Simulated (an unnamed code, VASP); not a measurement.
# Two plane-wave programs on Si2P

```
Si P
1.0
     3.15004    0.00000    0.00000
     0.00000    3.15004    0.00000
     0.00000    0.00000    4.95371
Si P
2 1
Direct
  0.00000 0.00000 0.74151
  0.00000 0.00000 0.25849
  0.50000 0.50000 0.00000
```

Alike in both runs: functional PBE; k mesh 6 × 6 × 4; occupations gaussian, width 0.1 eV; no spin polarisation.

The unnamed code relaxed the structure, and its values are those at the end. VASP's run is a single point on that final structure, the one shown.

|  | VASP | unnamed code |
| --- | --- | --- |
| version | VASP 6.6.1 | unnamed code |
| potentials or method | VASP PAW PBE potentials, release 64 (Si, P) | scalar-relativistic, plane waves, PAW |
| plane-wave cutoff (eV) | 520 | 420 |
| valence electrons in the cell | 13 | 13 |

VASP gave:

| Property | Result |
| --- | --- |
| gap on the k mesh at the Fermi level (eV) | none |
| pressure (GPa) | -0.2 |
| rms of the force components (eV/Å) | 0.003 |

Problem. What did the unnamed code give for the same quantities?

Solution. gap on the k mesh at the Fermi level (eV): none; pressure (GPa): -0.1; rms of the force components (eV/Å): 0.001.

A gap of «none» marks a metal or a gap that the smearing closes. The functional is the same, so the differences come from potentials, cutoffs and numerics.

Cost of the runs:

|  | unnamed code | VASP |
| --- | --- | --- |
| wall time | 28 s | not given |
| run on | 1 thread | 1 core |
| processor | AMD EPYC 7R43 (Zen 3) | AMD EPYC 7R13 |
| launch command | `dft run input.yaml --threads 1 --pin off --max-ram 2560MiB --backend cpu --events-out ev --progress --plain --runs-dir out` | `mpirun -np 1 vasp_std > vasp.out` |

Each run was timed once on a host shared with other jobs, which can slow it. The unnamed code's time covers its whole relaxation, of 12 steps. The unnamed code was a development build.
